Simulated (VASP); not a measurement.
# SiO2 (Immm) in VASP: single point with HSE06

Aim: the single point of SiO2 with HSE06.

Everything below comes from runs of VASP 6.6.1. Logs are shortened: lines on timing, memory, paths and dates and some standing lists are left out, and cuts for length are marked.

## (1) The cell of the first run

Symmetry: Immm, No. 71, orthorhombic system. The conventional cell has a = 3.151 Å, b = 3.253 Å, c = 4.528 Å, α = 90.00°, β = 90.00°, γ = 90.00°. Within 2.6 Å of Si (site symmetry mmm) lie 8 O at 1.94 to 1.98 Å. Within 2.6 Å of O (site symmetry mm2) lie 4 Si at 1.94 to 1.98 Å and 6 O at 2.25 to 2.27 Å.

## (2) Single point, HSE06 (shear xy strain +3.2%)

POSCAR reads:

```
SiO2
1.0
    0.0357738720      2.2641691115      2.2641691115
    2.2641691115      0.0357738720      2.2641691115
    2.2999429835      2.2999429835      0.0000000000
Si O
1 2
Direct
    0.0000000000      0.0000000000      0.0000000000
    0.2511522205      0.2511522205      0.2488477795
    0.7488477795      0.7488477795      0.7511522205
```

INCAR.step1 reads:

```
SYSTEM = SiO2
PREC     = Accurate       ! precision mode
ENCUT    = 520            ! plane-wave cutoff, eV
EDIFF    = 1E-5           ! SCF threshold, eV
ISMEAR   = 0              ! smearing method
SIGMA    = 0.01           ! smearing width, eV
LREAL    = .False.        ! projectors in reciprocal space
LASPH    = .True.         ! aspherical terms in the spheres
NELM     = 60             ! most SCF steps
ALGO     = Normal         ! electronic algorithm
ISIF     = 2              ! what is computed and relaxed
LWAVE    = .True.         ! write WAVECAR
LCHARG   = .False.        ! write CHGCAR
NBANDS   = 15             ! bands
GGA      = PE             ! functional
```

INCAR.step2 reads:

```
SYSTEM = SiO2
PREC     = Accurate       ! precision mode
ENCUT    = 520            ! plane-wave cutoff, eV
EDIFF    = 1E-7           ! SCF threshold, eV
ISMEAR   = 0              ! smearing method
SIGMA    = 0.01           ! smearing width, eV
LREAL    = .False.        ! projectors in reciprocal space
LASPH    = .True.         ! aspherical terms in the spheres
NELM     = 60             ! most SCF steps
ALGO     = Normal         ! electronic algorithm
ISIF     = 2              ! what is computed and relaxed
LWAVE    = .False.        ! write WAVECAR
LCHARG   = .False.        ! write CHGCAR
GGA      = PE             ! functional
LHFCALC  = .True.         ! exact exchange
HFSCREEN = 0.2079         ! screening, 1/A
PRECFOCK = Normal       
NBANDS   = 15             ! bands
ISTART   = 1
```

KPOINTS reads:

```
Automatic mesh
0
Gamma
  6 6 6
  0 0 0
```

Potentials or basis: VASP PAW PBE potentials, release 64 (Si, O).

Launch:

```bash
$ cat potpaw_PBE.64/Si/POTCAR potpaw_PBE.64/O/POTCAR > POTCAR
$ cp INCAR.step1 INCAR
$ mpirun -np 1 vasp_std > vasp.out
$ cp INCAR.step2 INCAR
$ mpirun -np 1 vasp_std > vasp.out
```

OUTCAR:

```text
SYSTEM = SiO2
   PREC = Accurate
   ENCUT = 520
   EDIFF = 1E-7
   ISMEAR = 0
   LREAL = .False.
   LASPH = .True.
   NELM = 60
   ISIF = 2
   GGA = PE
   LHFCALC = .True.
   HFSCREEN = 0.2079
   PRECFOCK = Normal
   ISTART = 1

 ion  position               nearest neighbor table
   1  0.000  0.000  0.000-   3 1.94   3 1.94   2 1.94   2 1.94   3 1.98   2 1.98   3 1.98   2 1.98

   2  0.251  0.251  0.249-   1 1.94   1 1.94   1 1.98   1 1.98
   3  0.749  0.749  0.751-   1 1.94   1 1.94   1 1.98   1 1.98

  LATTYP: Found a body centered orthorhombic cell.
 ALAT       =     3.1514267700
 B/A-ratio  =     1.0321072953
 C/A-ratio  =     1.4369168486

  Lattice vectors:

 A1 = (   2.2641691115,   0.0357738720,  -2.2641691115)
 A2 = (  -2.2641691115,  -0.0357738720,  -2.2641691115)
 A3 = (   0.0357738720,   2.2641691115,   2.2641691115)

Analysis of symmetry for initial positions (statically):
=====================================================================
 Subroutine PRICEL returns:
 Original cell was already a primitive cell.

 Routine SETGRP: Setting up the symmetry group for a
 body centered orthorhombic supercell.

 Subroutine GETGRP returns: Found  8 space group operations
 (whereof  8 operations were pure point group operations)
 out of a pool of  8 trial point group operations.

The static configuration has the point symmetry D_2h.

Analysis of symmetry for dynamics (positions and initial velocities):
=====================================================================
 Subroutine PRICEL returns:
 Original cell was already a primitive cell.

 Routine SETGRP: Setting up the symmetry group for a
 body centered orthorhombic supercell.

 Subroutine GETGRP returns: Found  8 space group operations
 (whereof  8 operations were pure point group operations)
 out of a pool of  8 trial point group operations.

The dynamic configuration has the point symmetry D_2h.

 Subroutine INISYM returns: Found  8 space group operations
 (whereof  8 operations are pure point group operations),
 and found     1 'primitive' translations

----------------------------------------------------------------------------------------

                                     Primitive cell

  volume of cell :      23.2086

  direct lattice vectors                    reciprocal lattice vectors
     0.035773872  2.264169112  2.264169112    -0.224376713  0.224376713  0.220831561
     2.264169112  0.035773872  2.264169112     0.224376713 -0.224376713  0.220831561
     2.299942983  2.299942983  0.000000000     0.217396694  0.217396694 -0.220831561

  length of vectors
     3.202218497  3.202218497  3.252610560     0.386595910  0.386595910  0.378535630

[... 105 lines left out ...]
  Thomas-Fermi vector in A             =   2.564307
   LORBIT       =      0    0 simple, 1 ext, 2 COOP (PROOUT), +10 PAW based schemes
   GGA     = PE    functional components
   LHFCALC =     T    Hartree Fock is set to
   PRECFOCK=normal    Normal, Fast or Accurate (Low or Medium for compatibility)
   ENCUT4O =  -1.0   cutoff for four orbital integrals eV
   NKREDX  =     1    reduce k-point grid by
   NKREDY  =     1    reduce k-point grid by
   NKREDZ  =     1    reduce k-point grid by
   AEXX    =    0.2500 exact exchange contribution
   HFSCREEN=    0.2079 screening length (either q_TF or 0.3 A-1)
   HFSCREENC=   0.2079 screening length for correlation (either q_TF or 0.3 A-1)
   ENCUTFOCK=  -1.0 apply spherical cutoff to Coloumb kernel
   IVDW    =     0    specifies the selected vdW correction
   LEPSILON=     F    determine dielectric tensor
   LRPA    =     F    only Hartree local field effects (RPA)
 non-spin polarized calculation
 Gauss-broadening in eV      SIGMA  =   0.01
  energy-cutoff  :      520.00
  volume of cell :       23.21
 maximum number of plane-waves:       633
  NGX = 18; NGY = 18; NGZ = 20

 number of electron      16.0000009 magnetization

 Free energy of the ion-electron system (eV)
  ---------------------------------------------------
  ext. energy  EPLUGINS =         0.00000000
  ---------------------------------------------------
  free energy    TOTEN  =       -25.02817844 eV

  energy without entropy =      -25.02817844  energy(sigma->0) =      -25.02817844

 E-fermi :   8.7593     XC(G=0): -10.1501

 val. band max:        8.5904410833   @ k =   0.5000   0.5000   0.0000
 cond. band min:      12.1831580632   @ k =   0.5000   0.0000   0.5000
 fundamental gap:      3.5927169799
 Fermi energy:         8.7592730980

 k-point     1 :       0.0000    0.0000    0.0000
  band No.  band energies     occupation
      1     -16.3184      2.00000
      2      -9.0936      2.00000
      3       2.2489      2.00000
      4       2.3303      2.00000
      5       2.4347      2.00000
      6       5.9291      2.00000
      7       6.1469      2.00000
      8       6.3685      2.00000
      9      12.3691      0.00000
     10      15.7688      0.00000
     11      16.2599      0.00000
     12      16.7240      0.00000
     13      22.8885      0.00000
     14      22.9033      0.00000
[... 401 lines left out ...]
      2     -11.4480      2.00000
      3      -2.7878      2.00000
      4       0.0227      2.00000
      5       0.3768      2.00000
      6       6.7981      2.00000
      7       6.8651      2.00000
      8       7.9366      2.00000
      9      13.3048      0.00000
     10      18.9018      0.00000
     11      21.7187      0.00000
     12      22.6650      0.00000
     13      22.9824      0.00000
     14      26.9754      0.00000
     15      29.6067      0.00000

 [... further k-points ...]

------------------------ aborting loop because EDIFF is reached ----------------------------------------

  FORCE on cell =-STRESS in cart. coord.  units (eV):
  Direction    XX          YY          ZZ          XY          YZ          ZX
  --------------------------------------------------------------------------------------
  -------------------------------------------------------------------------------------
  Total       -0.5279308     -0.5279308     -0.5099267      0.5959941      0.0000000      0.0000000
  in kB      -36.4451231    -36.4451231    -35.2022317     41.1437994      0.0000000      0.0000000
  external PRESSURE =     -36.0308259 kB  Pullay stress =       0.0000000 kB

 VOLUME and BASIS-vectors are now :
 -----------------------------------------------------------------------------
  energy-cutoff  :      520.00
  volume of cell :       23.21
      direct lattice vectors                 reciprocal lattice vectors
     0.035773872  2.264169112  2.264169112    -0.224376713  0.224376713  0.220831561
     2.264169112  0.035773872  2.264169112     0.224376713 -0.224376713  0.220831561
     2.299942983  2.299942983  0.000000000     0.217396694  0.217396694 -0.220831561

 POSITION                                       TOTAL-FORCE (eV/Angst)
 -----------------------------------------------------------------------------------
      0.00000      0.00000      0.00000         0.000000      0.000000      0.000000
      1.14997      1.14997      1.13730         0.000000      0.000000      0.016997
      3.44991      3.44991      3.39104        -0.000000     -0.000000     -0.016997
 -----------------------------------------------------------------------------------
    total drift:                                0.000000      0.000000      0.000026

  FREE ENERGIE OF THE ION-ELECTRON SYSTEM (eV)
  ---------------------------------------------------
  free  energy   TOTEN  =       -25.0281784355 eV

  energy  without entropy=      -25.0281784355  energy(sigma->0) =      -25.02817844
```

OUTCAR.step1:

```text
SYSTEM = SiO2
   PREC = Accurate
   ENCUT = 520
   EDIFF = 1E-5
   ISMEAR = 0
   LREAL = .False.
   LASPH = .True.
   NELM = 60
[... 658 lines left out ...]
      0.00000      0.00000      0.00000         0.000000     -0.000000     -0.000000
      1.14997      1.14997      1.13730        -0.000000     -0.000000     -0.027632
      3.44991      3.44991      3.39104         0.000000      0.000000      0.027632
 -----------------------------------------------------------------------------------
    total drift:                               -0.000000     -0.000000      0.000000

  FREE ENERGIE OF THE ION-ELECTRON SYSTEM (eV)
  ---------------------------------------------------
  free  energy   TOTEN  =       -19.9081246482 eV

  energy  without entropy=      -19.9081246482  energy(sigma->0) =      -19.90812465
```

OSZICAR.step1:

```text
N       E                     dE             d eps       ncg     rms          rms(c)
DAV:   1     0.525715556220E+02    0.52572E+02   -0.88748E+03  1444   0.101E+03
DAV:   2    -0.204393984562E+02   -0.73011E+02   -0.65021E+02  1857   0.220E+02
DAV:   3    -0.226324533519E+02   -0.21931E+01   -0.21865E+01  1597   0.364E+01
DAV:   4    -0.226402872825E+02   -0.78339E-02   -0.78333E-02  1765   0.258E+00
DAV:   5    -0.226403282625E+02   -0.40980E-04   -0.40979E-04  1618   0.179E-01    0.111E+01
DAV:   6    -0.199053253230E+02    0.27350E+01   -0.52755E+00  1464   0.214E+01    0.409E+00
DAV:   7    -0.199081380500E+02   -0.28127E-02   -0.26930E-01  1709   0.425E+00    0.174E+00
DAV:   8    -0.199061982633E+02    0.19398E-02   -0.14168E-02  1506   0.129E+00    0.520E-01
DAV:   9    -0.199078718784E+02   -0.16736E-02   -0.27474E-03  1506   0.518E-01    0.171E-01
DAV:  10    -0.199081345404E+02   -0.26266E-03   -0.56770E-04  1527   0.182E-01    0.316E-02
DAV:  11    -0.199081209003E+02    0.13640E-04   -0.33509E-05  1786   0.513E-02    0.731E-03
DAV:  12    -0.199081246482E+02   -0.37479E-05   -0.48537E-06  1091   0.175E-02
   1 F= -.19908125E+02 E0= -.19908125E+02  d E =-.158778E-94
```

It took 45 min on 1 thread of Oxide Virtual Turin-like, shared host; peak memory 0.22 GiB.

Results:

```
Free energy            : -25.0282 eV
Pressure               : -3.6 GPa
Largest force          : 0.017 eV/Å
Band gap on the k mesh : 3.59 eV
```

Forces in eV/Å, atoms in the order of the input:
```
Si   0.000  0.000  0.000
O    0.000  0.000  0.017
O    0.000  0.000 -0.017
```

Stress tensor (GPa, compression positive):
```
-3.64  4.11  0.00
 4.11 -3.64  0.00
 0.00  0.00 -3.52
```

Caveat: the cell differs from its parent crystal (shear xy strain +3.2%); the cell stands under tension; the structure was generated, so it needn't be the stable form of SiO2; the PAW data sets were made with another functional, which shifts forces and pressure a little.
